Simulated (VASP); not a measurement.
Wanted: the native input for a VASP 6.6.1 run.

| Property | Result |
| --- | --- |
| Task | single point |
| Functional | PBEsol |
| Potentials or basis | VASP PAW PBE potentials, release 64 (C) |
| Cutoff | 520 eV |
| k mesh | 12 × 12 × 3 |
| Occupations | gaussian, width 0.05 eV |
| Spin | no spin polarisation |
| Dipole correction | no |
| Further INCAR settings | ALGO = Normal; EDIFF = 1e-06; NBANDS = 21 |

The structure of C lies in POSCAR:

```
C
1.0
    0.0000000000      2.4588631543      0.0000000000
   -2.1294220588      1.2294315772      0.0088643343
   -1.7007584848      2.6637684172     10.8868655405
C
6
Direct
    0.3888692843      0.8610849884      0.1666968199
    0.2777581732     -0.3611372339      0.8333634866
   -0.1666862713      0.2499738772      0.5000301532
    0.1666640491     -0.4166683217      0.5000031801
    0.7222196046      0.1944427894      0.1666698468
   -0.3888915065     -0.0277794328      0.8333365134
```

This cell differs from its parent crystal: the part above a cut slid along it.

The input as run:

INCAR

```
PREC = Accurate
ENCUT = 520
EDIFF = 1E-6
ISMEAR = 0
SIGMA = 0.05
LREAL = F
LASPH = T
NELM = 60
ALGO = Normal
ISIF = 2
LWAVE = F
LCHARG = F
GGA = PS
NBANDS = 21
```

KPOINTS

```
Automatic mesh
0
Gamma
  12 12 3
```

Potentials or basis: VASP PAW PBE potentials, release 64 (C).

The run is started by

```console
$ cat potpaw_PBE.64/C/POTCAR > POTCAR
$ mpirun -np 1 vasp_std > vasp.out
```

Results of the run:

```
Pressure      : 0.6 GPa
Largest force : 0.009 eV/Å
```

Caveat: the cell differs from its parent crystal (the part above a cut slid along it); this functional lacks dispersion, which binds layers or chains, so the pressure and a relaxed spacing across them are unreliable; the PAW data sets were made with another functional, which shifts forces and pressure a little.

It took 2.1 min on 1 thread of AMD EPYC 9R45 96-Core Processor (Zen 5), on a shared host, peak memory 0.26 GiB.
